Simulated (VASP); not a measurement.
Here is a VASP 6.6.1 calculation.

INCAR

```
SYSTEM = ZnS
  PREC = Accurate
  ENCUT = 500
  EDIFF = 1E-6
  ISMEAR = 0
  SIGMA = 0.01
  LREAL = .FALSE.
  LASPH = .TRUE.
  NELM = 120
  ALGO = Normal
  ISIF = 2
  LWAVE = .FALSE.
  LCHARG = .FALSE.
  GGA = PE
  NBANDS = 26
  GGA_COMPAT = .FALSE.
```

KPOINTS

```
Automatic mesh
0
G
  6 6 4
  0 0 0
```

The input POSCAR:

```
ZnS
1.0
    3.8110000000      0.0000000000      0.0000000000
   -1.9055000000      3.3004200000      0.0000000000
    0.0000000000      0.0000000000      6.2340000000
Zn S
2 2
Direct
    0.3333333333      0.6666666667      0.0000000000
    0.6666666667      0.3333333333      0.5000000000
    0.3333333333      0.6666666667      0.3850000000
    0.6666666667      0.3333333333      0.8850000000
```

Potentials or basis: VASP PAW PBE potentials, release 64 (Zn, S).

Command:

```sh
$ cat potpaw_PBE.64/Zn/POTCAR potpaw_PBE.64/S/POTCAR > POTCAR
$ mpirun -np 1 vasp_std > vasp.out
```

**Question.** What does it give for the pressure?

**Answer.** 2.5 GPa.

**Question.** Estimate the largest force.

**Answer.** 0.324 eV/Å.

Stress tensor (GPa, compression positive):
```
3.19 0.00 0.00
0.00 3.19 0.00
0.00 0.00 1.10
```

Time and hardware: the PBE single point behind this (4 atoms in its input) took 29 s (wall time) on one MPI rank of Intel Xeon 8481C. The host was shared with other jobs, which can slow a run.
